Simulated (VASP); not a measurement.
Ti3SiO8:

```
Si Ti O
1.0
     3.21283   -3.20320    0.00000
     3.21283    3.20320    0.00000
     0.00000    0.00000    5.81563
Si Ti O
1 3 8
Direct
  0.50000 0.50000 0.00000
  0.00000 0.00000 0.75563
  0.50000 0.50000 0.50000
  0.00000 0.00000 0.24437
  0.20824 0.20824 0.00000
  0.79176 0.79176 0.00000
  0.68735 0.31265 0.76997
  0.31265 0.68735 0.76997
  0.19476 0.19476 0.50000
  0.80524 0.80524 0.50000
  0.68735 0.31265 0.23003
  0.31265 0.68735 0.23003
```

| Item | Value |
| --- | --- |
| Program | VASP 6.6.1 |
| Task | relaxation of cell and atoms |
| Functional | PBEsol |
| Potentials or basis | VASP PAW PBE potentials, release 64 (Si, Ti_sv, O) |
| Cutoff | 600 eV |
| k mesh | 6 × 6 × 4 |
| Occupations | fermi-dirac, width 0.02 eV |
| Spin | no spin polarisation |

At the start: pressure -6.4 GPa; volume 9.98 Å³/atom.

Q: Where does the relaxation end?

A: Over 10 steps the energy falls by 5.6 meV/atom and the volume is 9.70 Å³/atom (-2.8 %); space group Cmmm (No. 65, to 0.1 Å) before and after.

The path:
```csv
step,energy change (eV),largest force (eV/Å),pressure (GPa),volume (Å³)
1,0.0000,0.0869,-6.40,119.70
2,0.0424,0.4443,9.06,112.93
3,-0.0626,0.1313,-0.11,116.68
4,-0.0626,0.1362,0.01,116.62
5,-0.0672,0.0507,0.08,116.37
6,-0.0673,0.0549,0.10,116.33
7,-0.0675,0.0459,-0.10,116.41
8,-0.0675,0.0246,-0.05,116.38
9,-0.0675,0.0067,0.00,116.35
10,-0.0676,0.0049,0.01,116.36
```

Final structure:
```cif
data_structure
_symmetry_space_group_name_H-M 'P 1'
_symmetry_Int_Tables_number 1
_cell_length_a 4.4885
_cell_length_b 4.4885
_cell_length_c 5.7756
_cell_angle_alpha 90.000
_cell_angle_beta 90.000
_cell_angle_gamma 89.812
_cell_volume 116.36
loop_
_atom_site_label
_atom_site_type_symbol
_atom_site_fract_x
_atom_site_fract_y
_atom_site_fract_z
_atom_site_occupancy
Si1 Si 0.50000 0.50000 0.00000 1
Ti1 Ti 0.00000 0.00000 0.75545 1
Ti2 Ti 0.50000 0.50000 0.50000 1
Ti3 Ti 0.00000 0.00000 0.24455 1
O1 O 0.20930 0.20930 0.00000 1
O2 O 0.79070 0.79070 0.00000 1
O3 O 0.68835 0.31165 0.76969 1
O4 O 0.31165 0.68835 0.76969 1
O5 O 0.19532 0.19532 0.50000 1
O6 O 0.80468 0.80468 0.50000 1
O7 O 0.68835 0.31165 0.23031 1
O8 O 0.31165 0.68835 0.23031 1
```

Caveat: the PAW data sets were made with another functional, which shifts forces and pressure a little.

Timing: the PBEsol cell relaxation behind this (12 atoms in its input) took 35 min on one MPI rank of virtual AMD Turin. The command was `mpirun -np 1 vasp_std > vasp.out`. The host was shared, so the time is rough.
